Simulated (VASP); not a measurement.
# Li2O: single point with PBE

Li2O:

```
Li O
1.0
     0.00000    2.31291    2.31291
     2.31291    0.00000    2.31291
     2.31291    2.31291    0.00000
Li O
2 1
Direct
  0.22700 0.26150 0.23850
  0.72700 0.76150 0.73850
  0.01995 0.99002 0.00998
```

This cell differs from its parent crystal: atoms displaced along a vibrational mode.

```yaml
Program: VASP 6.6.1
Task: single point
Functional: PBE
Potentials_or_basis: VASP PAW PBE potentials, release 64 (Li_sv, O)
Cutoff: 750 eV
k_mesh: 8 × 8 × 8
Occupations: gaussian, width 0.05 eV
Spin: no spin polarisation
Dipole_correction: no
Further_INCAR_settings: ALGO = Normal; EDIFF = 1e-06; NBANDS = 13
```

The pressure is 1.0 GPa, the largest force is 0.804 eV/Å and the band gap on the k mesh is 4.91 eV (least direct gap 5.18 eV).

Forces in eV/Å, atoms in the order of the input:
```
Li   0.077  0.377  0.140
Li  -0.077  0.377  0.140
O    0.000 -0.754 -0.280
```

Stress tensor (GPa, compression positive):
```
1.34 0.00 0.00
0.00 0.40 0.79
0.00 0.79 1.22
```

Levels at points of the mesh, in eV from the valence-band top:
```csv
k point,band 3,band 4,band 5,band 6,band 7,band 8,band 9,band 10
"(0.00, 0.00, 0.00)",-15.46,-0.08,-0.08,0.00,5.18,11.91,12.02,12.03
"(0.50, 0.00, 0.00)",-15.25,-2.77,-0.51,-0.45,9.11,9.69,12.02,12.04
"(0.00, 0.50, 0.00)",-15.24,-2.77,-0.50,-0.45,9.14,9.62,12.02,12.06
"(0.50, 0.50, 0.00)",-15.21,-1.62,-1.37,-1.36,4.93,12.85,13.59,14.47
"(0.00, 0.50, 0.50)",-15.21,-1.61,-1.38,-1.34,4.91,12.82,13.56,14.49
"(0.50, 0.00, 0.50)",-15.18,-1.68,-1.43,-1.43,5.05,13.42,13.52,14.32
```

Wall time 2.2 min on 1 thread of Intel Xeon 8259CL, on a shared host, peak memory 0.21 GiB.

Caveat: the cell differs from its parent crystal (atoms displaced along a vibrational mode). A k mesh can miss the band edges.
